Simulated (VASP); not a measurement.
Wanted: the native input for a VASP 6.6.1 run.

| Property | Result |
| --- | --- |
| Task | single point |
| Functional | PBEsol |
| Dispersion | D3(BJ) |
| Potentials or basis | VASP PAW PBE potentials, release 64 (Zr_sv, H) |
| Cutoff | 520 eV |
| k mesh | 9 × 9 × 9 |
| Occupations | fermi-dirac, width 0.15 eV |
| Spin | no spin polarisation |
| Dipole correction | no |
| Further INCAR settings | ALGO = Normal; EDIFF = 1e-07; NBANDS = 16 |

The structure of ZrH3 lies in POSCAR:

```
ZrH3
1.0
    3.1260380000      0.0000000000      0.0000000000
    0.0000000000      3.1260380000      0.0000000000
    0.0000000000      0.0000000000      3.1260380000
Zr H
1 3
Direct
    0.0000000000      0.0000000000      0.0000000000
    0.0000000000      0.4920026564      0.5000000000
    0.5000000000      0.0000000000      0.5000000000
    0.5000000000      0.5000000000      0.0000000000
```

These files were run (other wordings do the same):

INCAR

```
SYSTEM = ZrH3
PREC = Accurate
ENCUT = 520
EDIFF = 1E-7
ISMEAR = -1
SIGMA = 0.15
LREAL = .FALSE.
LASPH = .TRUE.
NELM = 80
ALGO = Normal
ISIF = 2
LWAVE = .FALSE.
LCHARG = .FALSE.
GGA = PS
IVDW = 12
NBANDS = 16
```

KPOINTS

```
regular mesh
0
G
  9 9 9
  0 0 0
```

Potentials or basis: VASP PAW PBE potentials, release 64 (Zr_sv, H).

Launch:

```sh
$ cat potpaw_PBE.64/Zr_sv/POTCAR potpaw_PBE.64/H/POTCAR > POTCAR
$ mpirun -np 1 vasp_std > vasp.out
```

Results of the run:

```
Pressure                   : -8.5 GPa
Largest force              : 0.066 eV/Å
Dispersion energy per atom : -0.188 eV
```

Caveat: the PAW data sets were made with another functional, which shifts forces and pressure a little; pairwise dispersion overbinds metals, which lowers pressure and volume.

Run time: 20 s on 1 thread of Intel(R) Xeon(R) Platinum 8488C (Sapphire Rapids) (shared host), peak memory 0.19 GiB.
